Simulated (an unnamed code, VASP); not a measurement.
**ZnCd3SO in VASP and in the unnamed code**

```xyz
6
Lattice="5.3669 0.0000 0.0000 0.0000 5.3669 0.0000 0.0000 0.0000 4.7995" Properties=species:S:1:pos:R:3 pbc="T T T"
Zn    0.0000    0.0000    2.3998
Cd    0.0000    2.6835    2.3998
Cd    2.6835    0.0000    2.3998
Cd    0.0000    0.0000    0.0000
S     2.6835    2.6835    2.3998
O     2.6835    2.6835    0.0000
```

Alike in both runs: functional PBE; k mesh 8 × 8 × 8; occupations gaussian, width 0.1 eV; no spin polarisation.

The unnamed code relaxed the structure, and its values are those at the end. VASP's run is a single point on that final structure, the one shown.

```csv
,VASP,unnamed code
version,VASP 6.6.1,unnamed code
potentials or method,"VASP PAW PBE potentials, release 64 (Zn, Cd, S, O)","scalar-relativistic, plane waves, PAW"
plane-wave cutoff (eV),520,420
valence electrons in the cell,60,84
```

```csv
,VASP,unnamed code,unnamed code less VASP
gap on the k mesh at the Fermi level (eV),none,none,-
pressure (GPa),0.3,0.0,-0.29
```

A gap of «none» marks a metal or a gap that the smearing closes. With one functional, cell and mesh, what is left measures potentials, basis and numerics. VASP's potentials hold 60 valence electrons a cell and the unnamed code's 84, so a difference there can come from the potentials and not from the codes.

Time and hardware:

- unnamed code: 83 s of wall time on 1 thread of an Intel Xeon 6975P-C (Granite Rapids), started by `dft run input.yaml --threads 1 --pin off --max-ram 2560MiB --backend cpu --events-out ev --progress --plain --runs-dir out`.

Each time is that of a single run on a host shared with other jobs, which can slow it. The unnamed code's time covers its whole relaxation, of 5 steps. The unnamed code was a development build. These times show the scale of the cost.
